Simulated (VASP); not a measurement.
The system is SrTi2O4.

```
Sr Ti O
1.0
     0.00000    3.70562    3.70562
     3.70562    0.00000    3.70562
     3.70562    3.70562    0.00000
Sr Ti O
1 2 4
Direct
  0.00000 0.00000 0.00000
  0.75000 0.75000 0.75000
  0.25000 0.25000 0.25000
  0.40157 0.40157 0.40157
  0.40157 0.40157 0.79530
  0.40157 0.79530 0.40157
  0.79530 0.40157 0.40157
```

The cell was generated, and may not be a known phase.

| Quantity | Value |
| --- | --- |
| Program | VASP 6.6.1 |
| Task | relaxation of cell and atoms |
| Functional | PBE |
| Potentials or basis | VASP PAW PBE potentials, release 64 (Sr_sv, Ti_sv, O_h) |
| Cutoff | 1340 eV |
| k mesh | 3 × 3 × 3 |
| Occupations | gaussian, width 0.15 eV |
| Spin | collinear spin |
| Starting moments | [0.0, 1.0, 1.0, 0.0, 0.0, 0.0, 0.0] μB |

At the start: pressure -0.0 GPa; volume 14.54 Å³/atom.

Q: Where does the relaxation end?

A: Over 7 steps the energy falls by 437.0 meV/atom and the volume is 16.24 Å³/atom (+11.7 %); space group F-43m (No. 216, to 0.1 Å) before and after; moment 2.00 μB per cell.

Step by step:
```
step  energy change (eV)  largest force (eV/Å)  pressure (GPa)  volume (Å³)
   1              0.0000                7.0447           -0.01       101.77
   2             -0.0324                9.5955           31.30       101.75
   3             -2.7724                0.0435            8.31       101.76
   4             -3.0312                0.6653           -0.48       112.18
   5             -3.0315                0.6884           -0.74       112.59
   6             -3.0479                0.4774            0.92       114.38
   7             -3.0589                0.0207            0.23       113.68
```

Final structure:
```xyz
7
Lattice="0.0000 3.8449 3.8449 3.8449 0.0000 3.8449 3.8449 3.8449 0.0000" Properties=species:S:1:pos:R:3 pbc="T T T"
Sr    0.0000    0.0000    0.0000
Ti    5.7674    5.7674    5.7674
Ti    1.9225    1.9225    1.9225
O     2.9540    2.9540    2.9540
O     4.7358    4.7358    2.9540
O     4.7358    2.9540    4.7358
O     2.9540    4.7358    4.7358
```

Caveat: the k points lie up to 0.47 Å⁻¹ apart in the final cell.

Cost: the PBE cell relaxation behind this (7 atoms in its input) took 15 min (wall time) on one MPI rank of Intel Xeon 6975P-C (Granite Rapids). Command: `mpirun -np 1 vasp_std > vasp.out`. The host was shared with other jobs, which can slow a run.
